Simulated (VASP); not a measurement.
# PbSe (Fm-3m) in VASP: elastic constants with LDA

Aim: the elastic constants of PbSe with LDA.

Program: VASP 6.6.1. These are calculated values, not measurements. Logs are shortened: lines on timing, memory, paths and dates and some standing lists are left out, and cuts for length are marked.

## 1. The cell of the first run

The structure is cubic, space group Fm-3m (No. 225). Conventional cell: a = 6.121 Å, b = 6.121 Å, c = 6.121 Å, α = 90.00°, β = 90.00°, γ = 90.00°. Pb (site symmetry m-3m) has 6 Se at 3.06 Å within 4.0 Å. Se (site symmetry m-3m) has 6 Pb at 3.06 Å within 4.0 Å.

## 2. Elastic constants, LDA

Input file INCAR:

```
PREC     = Accurate       # precision mode
ENCUT    = 600            # plane-wave cutoff, eV
EDIFF    = 1E-8           # SCF threshold, eV
ISMEAR   = 0              # smearing method
SIGMA    = 0.01           # smearing width, eV
LREAL    = False          # projectors in reciprocal space
LASPH    = True           # aspherical terms in the spheres
NELM     = 60             # most SCF steps
ALGO     = Normal         # electronic algorithm
ISIF     = 3              # what is computed and relaxed
LWAVE    = False          # write WAVECAR
LCHARG   = False          # write CHGCAR
NBANDS   = 17             # bands
IBRION   = 6              # ionic algorithm
NFREE    = 2            
POTIM    = 0.015          # step
NSW      = 1              # ionic steps
```

Input file KPOINTS:

```
regular mesh
0
Gamma
  6 6 6
```

Input file POSCAR:

```
PbSe
1.0
    0.0000000000      3.0606500000      3.0606500000
    3.0606500000      0.0000000000      3.0606500000
    3.0606500000      3.0606500000      0.0000000000
Pb Se
1 1
Direct
    0.0000000000      0.0000000000      0.0000000000
    0.5000000000      0.5000000000      0.5000000000
```

Potentials or basis: VASP PAW LDA potentials, release 64 (Pb_d, Se).

Command:

```sh
> cat potpaw_LDA.64/Pb_d/POTCAR potpaw_LDA.64/Se/POTCAR > POTCAR
> mpirun -np 1 vasp_std > vasp.out
```

OUTCAR:

```text
PREC = Accurate
   ENCUT = 600
   EDIFF = 1E-8
   ISMEAR = 0
   LREAL = False
   LASPH = True
   NELM = 60
   ISIF = 3
   IBRION = 6
   NFREE = 2
   POTIM = 0.015
   NSW = 1

 ion  position               nearest neighbor table
   1  0.000  0.000  0.000-   2 3.06   2 3.06   2 3.06   2 3.06   2 3.06   2 3.06
   2  0.500  0.500  0.500-   1 3.06   1 3.06   1 3.06   1 3.06   1 3.06   1 3.06

  LATTYP: Found a face centered cubic cell.
 ALAT       =     6.1213000000

  Lattice vectors:

 A1 = (   0.0000000000,   3.0606500000,   3.0606500000)
 A2 = (   3.0606500000,   0.0000000000,   3.0606500000)
 A3 = (   3.0606500000,   3.0606500000,   0.0000000000)

Analysis of symmetry for initial positions (statically):
=====================================================================
 Subroutine PRICEL returns:
 Original cell was already a primitive cell.

 Routine SETGRP: Setting up the symmetry group for a
 face centered cubic supercell.

 Subroutine GETGRP returns: Found 48 space group operations
 (whereof 48 operations were pure point group operations)
 out of a pool of 48 trial point group operations.

The static configuration has the point symmetry O_h .

Analysis of symmetry for dynamics (positions and initial velocities):
=====================================================================
 Subroutine PRICEL returns:
 Original cell was already a primitive cell.

 Routine SETGRP: Setting up the symmetry group for a
 face centered cubic supercell.

 Subroutine GETGRP returns: Found 48 space group operations
 (whereof 48 operations were pure point group operations)
 out of a pool of 48 trial point group operations.

The dynamic configuration has the point symmetry O_h .

 Subroutine INISYM returns: Found 48 space group operations
 (whereof 48 operations are pure point group operations),
 and found     1 'primitive' translations

----------------------------------------------------------------------------------------

                                     Primitive cell

  volume of cell :      57.3418

  direct lattice vectors                    reciprocal lattice vectors
     0.000000000  3.060650000  3.060650000    -0.163363991  0.163363991  0.163363991
     3.060650000  0.000000000  3.060650000     0.163363991 -0.163363991  0.163363991
     3.060650000  3.060650000  0.000000000     0.163363991  0.163363991 -0.163363991

  length of vectors
     4.328412740  4.328412740  4.328412740     0.282954733  0.282954733  0.282954733

  position of ions in fractional coordinates (direct lattice)
     0.000000000  0.000000000  0.000000000
     0.500000000  0.500000000  0.500000000

  ion indices of the primitive-cell ions
   primitive index   ion index
                 1           1
                 2           2

----------------------------------------------------------------------------------------

 KPOINTS: regular mesh

Automatic generation of k-mesh.
 Grid dimensions read from file:
 generate k-points for:    6    6    6

 Generating k-lattice:

  Cartesian coordinates                     Fractional coordinates (reciprocal lattice)
    -0.027227332  0.027227332  0.027227332     0.166666667  0.000000000  0.000000000
     0.027227332 -0.027227332  0.027227332     0.000000000  0.166666667  0.000000000
     0.027227332  0.027227332 -0.027227332     0.000000000  0.000000000  0.166666667

[... 94 lines left out ...]
  ---------------------------------------------------
  free energy    TOTEN  =        -9.44889593 eV

  energy without entropy =       -9.44889593  energy(sigma->0) =       -9.44889593

------------------------ aborting loop because EDIFF is reached ----------------------------------------

  FORCE on cell =-STRESS in cart. coord.  units (eV):
  Direction    XX          YY          ZZ          XY          YZ          ZX
  --------------------------------------------------------------------------------------
  -------------------------------------------------------------------------------------
  Total       -0.7224969     -0.7224969     -0.7224969     -0.0000000     -0.0000000      0.0000000
  in kB      -20.1871763    -20.1871763    -20.1871763     -0.0000000     -0.0000000      0.0000000
  external PRESSURE =     -20.1871763 kB  Pullay stress =       0.0000000 kB
[... 89 lines left out ...]
  FREE ENERGIE OF THE ION-ELECTRON SYSTEM (eV)
  ---------------------------------------------------
  free  energy   TOTEN  =        -9.4541838774 eV

  energy  without entropy=       -9.4541838774  energy(sigma->0) =       -9.45418388

[... ionic steps 4 to 14 ...]

--------------------------------------- Ionic step       15  -------------------------------------------

 number of electron      20.0000002 magnetization

------------------------ aborting loop because EDIFF is reached ----------------------------------------
[... 67 lines left out ...]
--------------------------------------- Ionic step       17  -------------------------------------------

 number of electron      20.0000002 magnetization

 Free energy of the ion-electron system (eV)
  ---------------------------------------------------
  ext. energy  EPLUGINS =         0.00000000
  ---------------------------------------------------
  free energy    TOTEN  =        -9.44895108 eV

  energy without entropy =       -9.44895108  energy(sigma->0) =       -9.44895108

 E-fermi :   4.9922     XC(G=0):  -9.8461

 val. band max:        4.9037549444   @ k =   0.5000   0.0000   0.0000
 cond. band min:       5.0729507473   @ k =   0.5000   0.0000   0.0000
 fundamental gap:      0.1691958029
 Fermi energy:         4.9922128002

 k-point     1 :       0.0000    0.0000    0.0000
  band No.  band energies     occupation
      1     -11.8698      2.00000
      2     -11.8698      2.00000
      3     -11.8677      2.00000
      4     -11.8677      2.00000
      5     -11.8677      2.00000
      6      -8.7093      2.00000
[... 457 lines left out ...]
      4     -11.8423      2.00000
      5     -11.8324      2.00000
      6      -7.3385      2.00000
[... 9 lines left out ...]
     16      14.3017      0.00000
     17      16.4087      0.00000

 [... further k-points ...]

------------------------ aborting loop because EDIFF is reached ----------------------------------------

  FORCE on cell =-STRESS in cart. coord.  units (eV):
  Direction    XX          YY          ZZ          XY          YZ          ZX
  --------------------------------------------------------------------------------------
  -------------------------------------------------------------------------------------
  Total       -0.7203704     -0.7242310     -0.7242310      0.0000000      0.0000000     -0.0000000
  in kB      -20.1277584    -20.2356283    -20.2356283      0.0000000      0.0000000     -0.0000000
  external PRESSURE =     -20.1996717 kB  Pullay stress =       0.0000000 kB
[... 17 lines left out ...]
  FREE ENERGIE OF THE ION-ELECTRON SYSTEM (eV)
  ---------------------------------------------------
  free  energy   TOTEN  =        -9.4489510832 eV

  energy  without entropy=       -9.4489510832  energy(sigma->0) =       -9.44895108

 INTERNAL STRAIN TENSORS FROM STRAINED CELLS
 ============================================

 INTERNAL STRAIN TENSOR FOR ION    1 for displacements in x,y,z  (eV/Angst):
          X           Y           Z          XY          YZ          ZX
  --------------------------------------------------------------------------------
  x    -0.00000    -0.00000     0.00000    -0.00000     0.00000    -0.00000
  y    -0.00000     0.00000     0.00000    -0.00000     0.00000     0.00000
  z     0.00000    -0.00000     0.00000     0.00000    -0.00000     0.00000

 INTERNAL STRAIN TENSORS FROM DISPLACED ATOMS
 ============================================

 INTERNAL STRAIN TENSOR FOR ION    1 for displacements in x,y,z  (eV/Angst):
          X           Y           Z          XY          YZ          ZX
  --------------------------------------------------------------------------------
  x     0.00000     0.00000     0.00000     0.00000     0.00000     0.00000
  y     0.00000     0.00000     0.00000     0.00000     0.00000     0.00000
  z     0.00000     0.00000     0.00000     0.00000     0.00000     0.00000

 INTERNAL STRAIN TENSOR FOR ION    2 for displacements in x,y,z  (eV/Angst):
          X           Y           Z          XY          YZ          ZX
  --------------------------------------------------------------------------------
  x     0.00000     0.00000     0.00000     0.00000     0.00000     0.00000
  y     0.00000     0.00000     0.00000     0.00000     0.00000     0.00000
  z     0.00000     0.00000     0.00000     0.00000     0.00000     0.00000

 Eigenvectors and eigenvalues of the dynamical matrix
 ----------------------------------------------------

   1 f  =    0.002953 THz     0.018557 2PiTHz    0.098517 cm-1     0.012215 meV
             X         Y         Z           dx          dy          dz
      0.000000  0.000000  0.000000     0.103379    0.845024    0.034065
      3.060650  3.060650  3.060650     0.063523    0.519243    0.020932
[... 21 lines left out ...]
   6 f/i=    1.430939 THz     8.990857 2PiTHz   47.730998 cm-1     5.917887 meV
             X         Y         Z           dx          dy          dz
      0.000000  0.000000  0.000000     0.000000    0.000000   -0.523533
      3.060650  3.060650  3.060650     0.000000    0.000000    0.852006

--------------------------------------------------------------------------------------------------------

 ELASTIC MODULI CONTR FROM IONIC RELAXATION (kBar)
 Direction    XX          YY          ZZ          XY          YZ          ZX
 --------------------------------------------------------------------------------
 XX           0.0000      0.0000      0.0000      0.0000      0.0000      0.0000
 YY           0.0000      0.0000      0.0000      0.0000      0.0000      0.0000
 ZZ           0.0000      0.0000      0.0000      0.0000      0.0000      0.0000
 XY           0.0000      0.0000      0.0000      0.0000      0.0000      0.0000
 YZ           0.0000      0.0000      0.0000      0.0000      0.0000      0.0000
 ZX           0.0000      0.0000      0.0000      0.0000      0.0000      0.0000
 --------------------------------------------------------------------------------

 TOTAL ELASTIC MODULI (kBar)
 Direction    XX          YY          ZZ          XY          YZ          ZX
 --------------------------------------------------------------------------------
 XX        1311.0153    120.0275    120.0275      0.0000      0.0000     -0.0000
 YY         120.0275   1311.0153    120.0275      0.0000      0.0000     -0.0000
 ZZ         120.0275    120.0275   1311.0153      0.0000     -0.0000      0.0000
 XY           0.0000      0.0000      0.0000    191.4575      0.0000     -0.0000
 YZ           0.0000      0.0000     -0.0000      0.0000    191.4575      0.0000
 ZX          -0.0000     -0.0000      0.0000     -0.0000      0.0000    191.4575
 --------------------------------------------------------------------------------
```

It took 9.2 min on 1 thread of Intel Xeon Platinum 8375C at 2.90GHz (Ice Lake), shared host; peak memory 0.28 GiB.

What came out:

```
Elastic constants C11, C12, C44                         : 129, 10, 19 GPa
Voigt bulk modulus                                      : 50 GPa
Highest phonon frequency at Γ, LO-TO splitting left out : 0 cm⁻¹
Most unstable mode                                      : 48i cm⁻¹
```

Phonon frequencies in cm⁻¹ (negative: imaginary):
```csv
q point,frequencies
"(0.000, 0.000, 0.000)",-48 -48 -48 0 0 0
```

Elastic tensor in Voigt notation (GPa, in the Cartesian axes of the cell as first typed):
```
129  10  10   0   0   0
 10 129  10   0   0   0
 10  10 129   0   0   0
  0   0   0  19   0   0
  0   0   0   0  19   0
  0   0   0   0   0  19
```

Clamped-ion elastic tensor (GPa):
```
129  10  10   0   0   0
 10 129  10   0   0   0
 10  10 129   0   0   0
  0   0   0  19   0   0
  0   0   0   0  19   0
  0   0   0   0   0  19
```

On the elastic constants: the cell is under a tension of 2.0 GPa (a pressure of −2.0 GPa), the mean of the first three numbers on OUTCAR's first "in kB" line. With IBRION = 6, VASP's tables follow a convention in which the nine constants of the upper-left block (C11, C12, …, C33) lack the cell's pressure, while stability, moduli and sound speeds follow from the slopes of stress against strain, which include it. So 2.0 GPa was taken from those nine, and the others, such as C44, are unchanged. That makes C11 129 GPa in place of 131, and the Voigt bulk modulus 50 GPa in place of 52. The table in the OUTCAR excerpt is as VASP printed it.

Caveat: the cell is under stress, which shifts elastic constants; some modes are imaginary; spin-orbit coupling is left out, which moves the levels of the heavy elements.
